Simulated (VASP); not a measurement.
# TiCo3 (Pm-3m) in VASP: notebook

The runs below take TiCo3 through single point, with r2SCAN.

All numbers are computed with VASP 6.6.1; they aren't measurements. Logs are shortened: lines on timing, memory, paths and dates and some standing lists are left out, and cuts for length are marked.

## Step 1: The cell of the first run

The structure is cubic, space group Pm-3m (No. 221). Conventional cell: a = 3.571 Å, b = 3.571 Å, c = 3.571 Å, α = 90.00°, β = 90.00°, γ = 90.00°. Within 3.3 Å of Ti (site symmetry m-3m) lie 12 Co at 2.53 Å. Co (site symmetry 4/mmm) has 4 Ti at 2.53 Å and 8 Co at 2.53 Å within 3.3 Å.

## Step 2: Single point, r2SCAN, collinear spin, ferromagnetic start

POSCAR

```
TiCo3
1.0
    3.5710000000      0.0000000000      0.0000000000
    0.0000000000      3.5710000000      0.0000000000
    0.0000000000      0.0000000000      3.5710000000
Ti Co
1 3
Direct
    0.0000000000      0.0000000000      0.0000000000
    0.0000000000      0.5000000000      0.5000000000
    0.5000000000      0.0000000000      0.5000000000
    0.5000000000      0.5000000000      0.0000000000
```

INCAR.step1

```
SYSTEM = TiCo3
PREC = Accurate ; ENCUT = 520
ISMEAR = 0 ; SIGMA = 0.1
LREAL = .FALSE. ; LASPH = .TRUE.
NELM = 150 ; ISPIN = 2
MAGMOM = 0 3 3 3 ; LMAXMIX = 4
NBANDS = 32 ; GGA = PE
ALGO = Normal ; EDIFF = 1E-4
LWAVE = .TRUE. ; LCHARG = .FALSE.
```

INCAR.step2

```
SYSTEM = TiCo3
PREC = Accurate ; ENCUT = 520
EDIFF = 1E-6 ; ISMEAR = 0
SIGMA = 0.1 ; LREAL = .FALSE.
LASPH = .TRUE. ; NELM = 150
ALGO = Normal ; ISIF = 2
LWAVE = .FALSE. ; LCHARG = .FALSE.
ISPIN = 2 ; MAGMOM = 0 3 3 3
LORBIT = 11 ; LMAXMIX = 4
METAGGA = R2SCAN ; LMIXTAU = .TRUE.
NBANDS = 32 ; ISTART = 1
```

KPOINTS

```
Automatic mesh
0
G
  6 6 6
  0 0 0
```

Potentials or basis: VASP PAW PBE potentials, release 64 (Ti_sv, Co).

The run is started by

```bash
> cat potpaw_PBE.64/Ti_sv/POTCAR potpaw_PBE.64/Co/POTCAR > POTCAR
> cp INCAR.step1 INCAR
> mpirun -np 1 vasp_std > vasp.out
> cp INCAR.step2 INCAR
> mpirun -np 1 vasp_std > vasp.out
```

OUTCAR:

```text
SYSTEM = TiCo3
   PREC = Accurate
   ENCUT = 520
   EDIFF = 1E-6
   ISMEAR = 0
   LREAL = .FALSE.
   LASPH = .TRUE.
   NELM = 150
   ISIF = 2
   ISPIN = 2
   LORBIT = 11
   METAGGA = R2SCAN
   ISTART = 1

 ion  position               nearest neighbor table
   1  0.000  0.000  0.000-   2 2.53   3 2.53   4 2.53   2 2.53   3 2.53   2 2.53   4 2.53   2 2.53
                             3 2.53   4 2.53   3 2.53   4 2.53
   2  0.000  0.500  0.500-   1 2.53   3 2.53   4 2.53   1 2.53   4 2.53   1 2.53   3 2.53   1 2.53
                             3 2.53   4 2.53   4 2.53   3 2.53
   3  0.500  0.000  0.500-   1 2.53   2 2.53   4 2.53   1 2.53   4 2.53   2 2.53   4 2.53   4 2.53
                             1 2.53   2 2.53   1 2.53   2 2.53
   4  0.500  0.500  0.000-   1 2.53   2 2.53   3 2.53   2 2.53   3 2.53   1 2.53   3 2.53   3 2.53
                             1 2.53   2 2.53   2 2.53   1 2.53

  LATTYP: Found a simple cubic cell.
 ALAT       =     3.5710000000

  Lattice vectors:

 A1 = (   3.5710000000,   0.0000000000,   0.0000000000)
 A2 = (   0.0000000000,   3.5710000000,   0.0000000000)
 A3 = (   0.0000000000,   0.0000000000,   3.5710000000)

Analysis of symmetry for initial positions (statically):
=====================================================================
 Subroutine PRICEL returns:
 Original cell was already a primitive cell.

 Routine SETGRP: Setting up the symmetry group for a
 simple cubic supercell.

 Subroutine GETGRP returns: Found 48 space group operations
 (whereof 48 operations were pure point group operations)
 out of a pool of 48 trial point group operations.

The static configuration has the point symmetry O_h .

Analysis of symmetry for dynamics (positions and initial velocities):
=====================================================================
 Subroutine PRICEL returns:
 Original cell was already a primitive cell.

 Routine SETGRP: Setting up the symmetry group for a
 simple cubic supercell.

 Subroutine GETGRP returns: Found 48 space group operations
 (whereof 48 operations were pure point group operations)
 out of a pool of 48 trial point group operations.

The dynamic configuration has the point symmetry O_h .

Analysis of structural, dynamic, and magnetic symmetry:
=====================================================================
 Subroutine PRICEL returns:
 Original cell was already a primitive cell.

 Routine SETGRP: Setting up the symmetry group for a
 simple cubic supercell.

 Subroutine GETGRP returns: Found 48 space group operations
 (whereof 48 operations were pure point group operations)
 out of a pool of 48 trial point group operations.

The overall configuration has the point symmetry O_h .

 Subroutine INISYM returns: Found 48 space group operations
 (whereof 48 operations are pure point group operations),
 and found     1 'primitive' translations

----------------------------------------------------------------------------------------

                                     Primitive cell

  volume of cell :      45.5375

  direct lattice vectors                    reciprocal lattice vectors
     3.571000000  0.000000000  0.000000000     0.280033604  0.000000000  0.000000000
     0.000000000  3.571000000  0.000000000     0.000000000  0.280033604  0.000000000
     0.000000000  0.000000000  3.571000000     0.000000000  0.000000000  0.280033604

  length of vectors
     3.571000000  3.571000000  3.571000000     0.280033604  0.280033604  0.280033604

  position of ions in fractional coordinates (direct lattice)
     0.000000000  0.000000000  0.000000000
     0.000000000  0.500000000  0.500000000
     0.500000000  0.000000000  0.500000000
     0.500000000  0.500000000  0.000000000

  ion indices of the primitive-cell ions
   primitive index   ion index
                 1           1
                 2           2
                 3           3
                 4           4

----------------------------------------------------------------------------------------

 KPOINTS: Automatic mesh

Automatic generation of k-mesh.
 Grid dimensions read from file:
 generate k-points for:    6    6    6

 Generating k-lattice:

  Cartesian coordinates                     Fractional coordinates (reciprocal lattice)
     0.046672267  0.000000000  0.000000000     0.166666667  0.000000000  0.000000000
     0.000000000  0.046672267  0.000000000     0.000000000  0.166666667  0.000000000
     0.000000000  0.000000000  0.046672267     0.000000000  0.000000000  0.166666667

  Length of vectors
     0.046672267  0.046672267  0.046672267

  Shift w.r.t. Gamma in fractional coordinates (k-lattice)
     0.000000000  0.000000000  0.000000000

 Subroutine IBZKPT returns following result:
 ===========================================

 Found     20 irreducible k-points:

 Following reciprocal coordinates:
            Coordinates               Weight
  0.000000  0.000000  0.000000      1.000000
  0.166667  0.000000  0.000000      6.000000
  0.333333  0.000000  0.000000      6.000000
  0.500000  0.000000  0.000000      3.000000
  0.166667  0.166667  0.000000     12.000000
  0.333333  0.166667  0.000000     24.000000
[... 12 lines left out ...]
  0.500000  0.500000  0.333333      6.000000
  0.500000  0.500000  0.500000      1.000000
   k-points           NKPTS =     20   k-points in BZ     NKDIM =     20   number of bands    NBANDS=     32
   number of dos      NEDOS =    301   number of ions     NIONS =      4
   total plane-waves  NPLWV =  21952
   dimension x,y,z NGX =    28 NGY =   28 NGZ =   28
   dimension x,y,z NGXF=    56 NGYF=   56 NGZF=   56
   ions per type =               1   3
   NGX,Y,Z   is equivalent  to a cutoff of  13.04, 13.04, 13.04 a.u.
   NGXF,Y,Z  is equivalent  to a cutoff of  26.07, 26.07, 26.07 a.u.
 SYSTEM =  TiCo3
   PREC   = accura    normal or accurate (medium, high low for compatibility)
   ISTART =      1    job   : 0-new  1-cont  2-samecut
   ICHARG =      0    charge: 1-file 2-atom 10-const
   ISPIN  =      2    spin polarized calculation?
   LNONCOLLINEAR =      F non collinear calculations
   LSORBIT =      F    spin-orbit coupling
   LASPH  =      T    aspherical Exc in radial PAW
   ENCUT  =  520.0 eV  38.22 Ry    6.18 a.u.   6.64  6.64  6.64*2*pi/ulx,y,z
   NELM   =    150;   NELMIN=  2; NELMDL=  0     # of ELM steps
   EDIFF  = 0.1E-05   stopping-criterion for ELM
   LREAL  =      F    real-space projection
   EDIFFG = 0.1E-04   stopping-criterion for IOM
   NSW    =      0    number of steps for IOM
   IBRION =     -1    ionic relax: 0-MD 1-quasi-New 2-CG
   NFREE  =      0    steps in history (QN), initial steepest desc. (CG)
   ISIF   =      2    stress and relaxation
   ISYM   =      2    0-nonsym 1-usesym 2-fastsym
   POTIM  = 0.5000    time-step for ionic-motion
   TEBEG  =    0.0;   TEEND  =   0.0 temperature during run
   PSTRESS=    0.0 pullay stress
   NELECT =      39.0000    total number of electrons
   NUPDOWN=      -1.0000    fix difference up-down
   EMIN   =  10.00;   EMAX   =-10.00  energy-range for DOS
   EFERMI =   0.00;   METHOD = LEGACY
   ISMEAR =     0;   SIGMA  =   0.10  broadening in eV -4-tet -1-fermi 0-gaus
   EFERMI_NEDOS =   21; number of points for ismear=-14 and -15
   IALGO  =     38    algorithm
   IMIX   =      4    mixing-type and parameters
     AMIX     =   0.40;   BMIX     =  1.00
     AMIX_MAG =   1.60;   BMIX_MAG =  1.00
  volume/ion in A,a.u.               =      11.38        76.83
  Fermi-wavevector in a.u.,A,eV,Ry     =   1.554676  2.937911 32.885512  2.417017
  Thomas-Fermi vector in A             =   2.658727
   LORBIT       =     11    0 simple, 1 ext, 2 COOP (PROOUT), +10 PAW based schemes
   METAGGA = R2SCAN    functional components
   LHFCALC =     F    Hartree Fock is set to
   AEXX    =    0.0000 exact exchange contribution
   IVDW    =     0    specifies the selected vdW correction
   LEPSILON=     F    determine dielectric tensor
   LRPA    =     F    only Hartree local field effects (RPA)
 spin polarized calculation
 Gauss-broadening in eV      SIGMA  =   0.10
  energy-cutoff  :      520.00
  volume of cell :       45.54
 maximum number of plane-waves:      1253
 NGX is ok and might be reduce to    28

 number of electron      39.0000041 magnetization      -0.0043823

 number of electron      39.0000041 magnetization       0.0038554

 Free energy of the ion-electron system (eV)
  ---------------------------------------------------
  ext. energy  EPLUGINS =         0.00000000
  ---------------------------------------------------
  free energy    TOTEN  =       -52.89485165 eV

  energy without entropy =      -52.86765528  energy(sigma->0) =      -52.88125347

 E-fermi :  10.1245     XC(G=0): -14.4571

 val. band max:       10.0923188064   @ k =   0.3333   0.1667   0.0000
 cond. band min:      10.1304544750   @ k =   0.3333   0.3333   0.0000
 fundamental gap:      0.0381356686
 Fermi energy:        10.1245133817

 spin component 1

 k-point     1 :       0.0000    0.0000    0.0000
  band No.  band energies     occupation
      1     -48.6368      1.00000
      2     -23.8483      1.00000
      3     -23.8483      1.00000
      4     -23.8483      1.00000
      5       1.7993      1.00000
      6       5.7221      1.00000
[... 669 lines left out ...]
     30      18.9154      0.00000
     31      18.9154      0.00000
 Fermi energy:        10.1245133817

 spin component 2

 k-point     1 :       0.0000    0.0000    0.0000
  band No.  band energies     occupation
      1     -48.6370      1.00000
      2     -23.8485      1.00000
      3     -23.8485      1.00000
      4     -23.8485      1.00000
      5       1.8001      1.00000
      6       5.7230      1.00000
[... 669 lines left out ...]
     30      18.9158      0.00000
     31      18.9158      0.00000
 [bands above 31 left out]

------------------------ aborting loop because EDIFF is reached ----------------------------------------

  FORCE on cell =-STRESS in cart. coord.  units (eV):
  Direction    XX          YY          ZZ          XY          YZ          ZX
  --------------------------------------------------------------------------------------
  -------------------------------------------------------------------------------------
  Total       -1.4670235     -1.4670235     -1.4670235     -0.0000000      0.0000000      0.0000000
  in kB      -51.6152572    -51.6152572    -51.6152572     -0.0000000      0.0000000      0.0000000
  external PRESSURE =     -51.6152572 kB  Pullay stress =       0.0000000 kB

 VOLUME and BASIS-vectors are now :
 -----------------------------------------------------------------------------
  energy-cutoff  :      520.00
  volume of cell :       45.54
      direct lattice vectors                 reciprocal lattice vectors
     3.571000000  0.000000000  0.000000000     0.280033604  0.000000000  0.000000000
     0.000000000  3.571000000  0.000000000     0.000000000  0.280033604  0.000000000
     0.000000000  0.000000000  3.571000000     0.000000000  0.000000000  0.280033604

 POSITION                                       TOTAL-FORCE (eV/Angst)
 -----------------------------------------------------------------------------------
      0.00000      0.00000      0.00000         0.000000      0.000000      0.000000
      0.00000      1.78550      1.78550         0.000000      0.000000      0.000000
      1.78550      0.00000      1.78550         0.000000      0.000000      0.000000
      1.78550      1.78550      0.00000         0.000000      0.000000      0.000000
 -----------------------------------------------------------------------------------
    total drift:                                0.000000      0.000000      0.000000

  FREE ENERGIE OF THE ION-ELECTRON SYSTEM (eV)
  ---------------------------------------------------
  free  energy   TOTEN  =       -52.8948516533 eV

  energy  without entropy=      -52.8676552785  energy(sigma->0) =      -52.88125347

 total charge

# of ion       s       p       d       tot
------------------------------------------
    1        2.264   6.207   1.891  10.362
    2        0.538   0.554   7.326   8.419
    3        0.538   0.554   7.326   8.419
    4        0.538   0.554   7.326   8.419
--------------------------------------------------
tot          3.880   7.868  23.869  35.617

 magnetization (x)

# of ion       s       p       d       tot
------------------------------------------
    1        0.000  -0.000  -0.000  -0.000
    2        0.000   0.000   0.001   0.001
    3        0.000   0.000   0.001   0.001
    4        0.000   0.000   0.001   0.001
--------------------------------------------------
tot          0.000   0.000   0.003   0.003
```

Wall time 6.8 min (1 thread of AMD EPYC 9R45 (Zen 5), shared host); peak memory 0.19 GiB.

Results:

| Item | Value |
| --- | --- |
| Free energy | -52.8949 eV |
| Pressure | -5.2 GPa |
| Net moment | 0.00 μB per cell |
| Valence electrons inside the program's atomic spheres | Ti 10.36; Co 8.42 |

Caveat: the cell stands under tension; the moments typed at the start vanished in this run; the PAW data sets were made with another functional, which shifts forces and pressure a little.

## Step 3: Single point, r2SCAN, collinear spin, ferrimagnetic start

This run uses another cell than the first one, of 11.53 Å³/atom.

POSCAR

```
TiCo3
1.0
    3.5859000709      0.0000000000      0.0000000000
    0.0000000000      3.5859000709      0.0000000000
    0.0000000000      0.0000000000      3.5859000709
Ti Co
1 3
Direct
    0.0000000000      0.0000000000      0.0000000000
    0.0000000000      0.5000000000      0.5000000000
    0.5000000000      0.0000000000      0.5000000000
    0.5000000000      0.5000000000      0.0000000000
```

INCAR.step1

```
SYSTEM = TiCo3
ALGO     = Normal         ! electronic algorithm
EDIFF    = 1E-4           ! SCF threshold, eV
ENCUT    = 520            ! plane-wave cutoff, eV
GGA      = PE             ! functional
ISMEAR   = 0              ! smearing method
ISPIN    = 2              ! spin polarisation
LASPH    = .True.         ! aspherical terms in the spheres
LCHARG   = .False.        ! write CHGCAR
LMAXMIX  = 4              ! l up to which the mixer works
LREAL    = .False.        ! projectors in reciprocal space
LWAVE    = .True.         ! write WAVECAR
MAGMOM   = -0.69 1.42 1.42 1.42 ! initial moments
NBANDS   = 32             ! bands
NELM     = 150            ! most SCF steps
PREC     = Accurate       ! precision mode
SIGMA    = 0.1            ! smearing width, eV
```

INCAR.step2

```
SYSTEM = TiCo3
ALGO     = Normal         ! electronic algorithm
EDIFF    = 1E-7           ! SCF threshold, eV
ENCUT    = 520            ! plane-wave cutoff, eV
ISIF     = 2              ! what is computed and relaxed
ISMEAR   = 0              ! smearing method
ISPIN    = 2              ! spin polarisation
ISTART   = 1            
LASPH    = .True.         ! aspherical terms in the spheres
LCHARG   = .False.        ! write CHGCAR
LMAXMIX  = 4              ! l up to which the mixer works
LMIXTAU  = .True.       
LORBIT   = 11             ! projections on sites
LREAL    = .False.        ! projectors in reciprocal space
LWAVE    = .False.        ! write WAVECAR
MAGMOM   = -0.69 1.42 1.42 1.42 ! initial moments
METAGGA  = R2SCAN         ! meta-GGA
NBANDS   = 32             ! bands
NELM     = 150            ! most SCF steps
PREC     = Accurate       ! precision mode
SIGMA    = 0.1            ! smearing width, eV
```

KPOINTS

```
k-points
0
Gamma
  10 10 10
  0 0 0
```

Potentials or basis: VASP PAW PBE potentials, release 64 (Ti_sv, Co).

The run is started by

```bash
> cat potpaw_PBE.64/Ti_sv/POTCAR potpaw_PBE.64/Co/POTCAR > POTCAR
> cp INCAR.step1 INCAR
> mpirun -np 1 vasp_std > vasp.out
> cp INCAR.step2 INCAR
> mpirun -np 1 vasp_std > vasp.out
```

It took 12 min on 1 thread of AMD EPYC 9R45 (Zen 5), shared host; peak memory 0.24 GiB.

Results (log left out):

| Item | Value |
| --- | --- |
| Free energy | -52.8776 eV |
| Pressure | -8.0 GPa |
| Net moment | 0.00 μB per cell |
| Valence electrons inside the program's atomic spheres | Ti 10.34; Co 8.40 |

Levels at points of the mesh, in eV from the Fermi level:
Spin up:
| k point | band 16 | band 17 | band 18 | band 19 | band 20 | band 21 | band 22 | band 23 | band 24 | band 25 |
| --- | --- | --- | --- | --- | --- | --- | --- | --- | --- | --- |
| (0.00, 0.00, 0.00) | -0.15 | 0.53 | 0.85 | 0.85 | 0.85 | 2.65 | 2.65 | 3.39 | 3.39 | 3.39 |
| (0.50, 0.00, 0.00) | -0.80 | -0.58 | -0.58 | -0.49 | 0.03 | 0.85 | 1.31 | 1.31 | 2.06 | 2.64 |
| (0.50, 0.50, 0.00) | -1.28 | -0.87 | -0.87 | -0.81 | -0.52 | -0.20 | 1.83 | 1.83 | 2.26 | 2.26 |
| (0.50, 0.50, 0.50) | -1.04 | 0.00 | 0.61 | 0.61 | 0.61 | 0.70 | 0.70 | 0.70 | 2.28 | 2.28 |
Spin down:
| k point | band 16 | band 17 | band 18 | band 19 | band 20 | band 21 | band 22 | band 23 | band 24 | band 25 |
| --- | --- | --- | --- | --- | --- | --- | --- | --- | --- | --- |
| (0.00, 0.00, 0.00) | -0.15 | 0.53 | 0.85 | 0.85 | 0.85 | 2.65 | 2.65 | 3.39 | 3.39 | 3.39 |
| (0.50, 0.00, 0.00) | -0.80 | -0.58 | -0.58 | -0.49 | 0.03 | 0.85 | 1.31 | 1.31 | 2.06 | 2.64 |
| (0.50, 0.50, 0.00) | -1.28 | -0.87 | -0.87 | -0.81 | -0.52 | -0.20 | 1.83 | 1.83 | 2.26 | 2.26 |
| (0.50, 0.50, 0.50) | -1.04 | 0.00 | 0.61 | 0.61 | 0.61 | 0.70 | 0.70 | 0.70 | 2.28 | 2.28 |

Caveat: the cell stands under tension; the moments typed at the start vanished in this run; the PAW data sets were made with another functional, which shifts forces and pressure a little.
